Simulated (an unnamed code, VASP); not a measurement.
## Two plane-wave programs on HfC

File POSCAR:

```
HfC
1.0
    0.0000000000      2.3212359673      2.3212359673
    2.3212359673      0.0000000000      2.3212359673
    2.3212359673      2.3212359673      0.0000000000
Hf C
1 1
Direct
    0.0000000000      0.0000000000      0.0000000000
    0.5000000000      0.5000000000      0.5000000000
```

The input INCAR.step1:

```
SYSTEM = HfC
PREC = Accurate
ENCUT = 660
ISMEAR = 0
SIGMA = 0.1
LREAL = .False.
LASPH = .True.
NELM = 120
GGA = PE
ALGO = Normal
EDIFF = 1E-5
LWAVE = .True.
LCHARG = .False.
GGA_COMPAT = .False.
IBRION = 2
ISIF = 3
EDIFFG = -0.005
NELMIN = 4
NSW = 100
```

Contents of INCAR.step2:

```
SYSTEM = HfC
PREC = Accurate
ENCUT = 660
EDIFF = 1E-7
ISMEAR = 0
SIGMA = 0.1
LREAL = .False.
LASPH = .True.
NELM = 120
ALGO = Normal
ISIF = 3
LWAVE = .False.
LCHARG = .False.
METAGGA = R2SCAN
LMIXTAU = .True.
IBRION = 2
NSW = 80
EDIFFG = -0.01
ISTART = 1
GGA_COMPAT = .False.
NELMIN = 4
```

The input KPOINTS:

```
Automatic mesh
0
Gamma
  16 16 16
  0 0 0
```

Input for the unnamed code:

```yaml
crystal:
  lattice:
    - [0.0, 2.3212359673, 2.3212359673]
    - [2.3212359673, 0.0, 2.3212359673]
    - [2.3212359673, 2.3212359673, 0.0]
  atoms:
    - { symbol: Hf, position: [0.0, 0.0, 0.0] }
    - { symbol: C, position: [0.5, 0.5, 0.5] }
basis:
  ecutwfc: 500
kpoints:
  mp_grid: { grid: [16, 16, 16] }
hamiltonian:
  xc: r2scan
scf:
  occupations: { method: gaussian, width: 0.1 }
output:
  forces: true
  stress: true
  eigenvalues: true
relax:
  adjacent_minimum: "off"
  f_tol: 0.01
  max_steps: 60
  cell: { stress_tol: 0.1 }
```

Alike in both runs: task relaxation of cell and atoms; functional r2SCAN; k mesh 16 × 16 × 16; occupations gaussian, width 0.1 eV; no spin polarisation.

|  | VASP | unnamed code |
| --- | --- | --- |
| version | VASP 6.6.1 | unnamed code |
| potentials or method | VASP PAW PBE potentials, release 64 (Hf_pv, C) | scalar-relativistic, plane waves, PAW |
| plane-wave cutoff (eV) | 660 | 500 |
| valence electrons in the cell | 14 | 30 |

VASP gave:

```
gap on the k mesh at the Fermi level, each at its own relaxed structure (eV)  : none
relaxed volume (Å³/atom)                                                      : 12.44
relaxed length of the cell vector where the two differ most in proportion (Å) : 3.276
```

Which values does the unnamed code return?

gap on the k mesh at the Fermi level, each at its own relaxed structure (eV): none; relaxed volume (Å³/atom): 12.49; relaxed length of the cell vector where the two differ most in proportion (Å): 3.281.

VASP's potentials were made for PBE, not for r2SCAN. A gap of «none» marks a metal or a gap that the smearing closes. VASP's potentials hold 14 valence electrons a cell and the unnamed code's 30, so a difference there can come from the potentials and not from the codes.

Neither program's run includes spin-orbit coupling.

How long it took:

- unnamed code: 14 s of wall time on 1 thread of a virtual AMD Turin (Zen 5), started by `dft run input.yaml --threads 1 --pin off --max-ram 2560MiB --backend cpu --events-out ev --progress --plain --runs-dir out`.

Each run was timed once on a shared host, so it is rough. The unnamed code's time covers its whole relaxation, of 4 steps. The unnamed code was a development build. These times show the scale of the cost.
